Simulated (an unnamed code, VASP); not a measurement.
**One calculation of WS2, two programs**

```
W S
1.0
     3.14632    0.00000    0.00000
    -1.57316    2.72479    0.00000
     0.00000    0.00000   12.70777
W S
2 4
Cartesian
  0.0000 1.8165 3.1769
  1.5732 0.9083 9.5308
  0.0000 1.8165 7.9632
  1.5732 0.9083 1.6093
  0.0000 1.8165 11.0984
  1.5732 0.9083 4.7445
```

Alike in both runs: task single point; functional HSE06; k mesh 6 × 6 × 2; no spin polarisation.

|  | VASP | unnamed code |
| --- | --- | --- |
| version | VASP 6.6.1 | unnamed code |
| potentials or method | VASP PAW PBE potentials, release 64 (W_sv, S) | scalar-relativistic, plane waves, PAW |
| plane-wave cutoff (eV) | 520 | 420 |
| occupations | gaussian, width 0.01 eV | fixed |
| valence electrons in the cell | 52 | 52 |

The unnamed code gave:

| Item | Value |
| --- | --- |
| gap on the k mesh at the Fermi level (eV) | 1.69 |
| least direct gap on the mesh (eV) | 2.38 |
| pressure (GPa) | 0.7 |
| traceless stress, the component that is largest in VASP (GPa) | -0.69 |
| rms of the force components (eV/Å) | 0.085 |

Problem. Which values does VASP return?

Solution. gap on the k mesh at the Fermi level (eV): 1.71; least direct gap on the mesh (eV): 2.38; pressure (GPa): 0.1; traceless stress, the component that is largest in VASP (GPa): -0.80; rms of the force components (eV/Å): 0.118.

Atom by atom the forces differ by 0.033 eV/Å (rms over components). The unnamed code's warnings: stress exchange threshold loose, stress scf threshold loose.

Neither program's run includes spin-orbit coupling.

How long it took:

- unnamed code: 14 s of wall time on 8 threads of an Intel Xeon Platinum 8259CL (Skylake/Cascade Lake), started by `dft run input.yaml --threads 8 --pin off --max-ram 22528MiB --backend cpu --events-out ev --progress --plain --runs-dir out`.

Each time is that of a single run on a host shared with other jobs, which can slow it. A run may also have computed things that aren't shown. The unnamed code was a development build. These times show the scale of the cost.
